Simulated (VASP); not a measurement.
The system is Dy3Br.

```
Dy Br
1.0
     0.00000    4.00993    4.00993
     4.00993    0.00000    4.00993
     4.00993    4.00993    0.00000
Dy Br
3 1
Direct
  0.75000 0.75000 0.75000
  0.50000 0.50000 0.50000
  0.25000 0.25000 0.25000
  0.00000 0.00000 0.00000
```

The cell was generated, and may not be a known phase.

```yaml
Program: VASP 6.6.1
Task: relaxation of cell and atoms
Functional: PBE
Potentials_or_basis: VASP PAW PBE potentials, release 64 (Dy_3, Br), 4f in core
Cutoff: 500 eV
k_mesh: 10 × 10 × 10
Occupations: gaussian, width 0.1 eV
Spin: no spin polarisation
```

At the start: pressure -2.0 GPa; volume 32.24 Å³/atom.

Question: How do energy, volume and symmetry change on relaxing?

Answer: Over 3 steps the energy falls by 15.0 meV/atom and the volume is 30.03 Å³/atom (-6.9 %); space group Fm-3m (No. 225, to 0.1 Å) before and after.

The path:
```tsv
step	energy change (eV)	largest force (eV/Å)	pressure (GPa)	volume (Å³)
1	0.0000	0.0000	-2.04	128.96
2	-0.0583	0.0000	-0.36	121.43
3	-0.0599	0.0000	-0.01	120.11
```

Final structure:
```
CELL_PARAMETERS angstrom
0.00000 3.91602 3.91602
3.91602 0.00000 3.91602
3.91602 3.91602 0.00000
ATOMIC_POSITIONS crystal
Dy 0.75000 0.75000 0.75000
Dy 0.50000 0.50000 0.50000
Dy 0.25000 0.25000 0.25000
Br 0.00000 0.00000 0.00000
```

Caveat: the run has no spin polarisation.

Timing: the PBE cell relaxation behind this (4 atoms in its input) took 3.1 min of wall time on one MPI rank of Intel Xeon 6975P-C (Granite Rapids). Launch command: `mpirun -np 1 vasp_std > vasp.out`. The host was shared with other jobs.
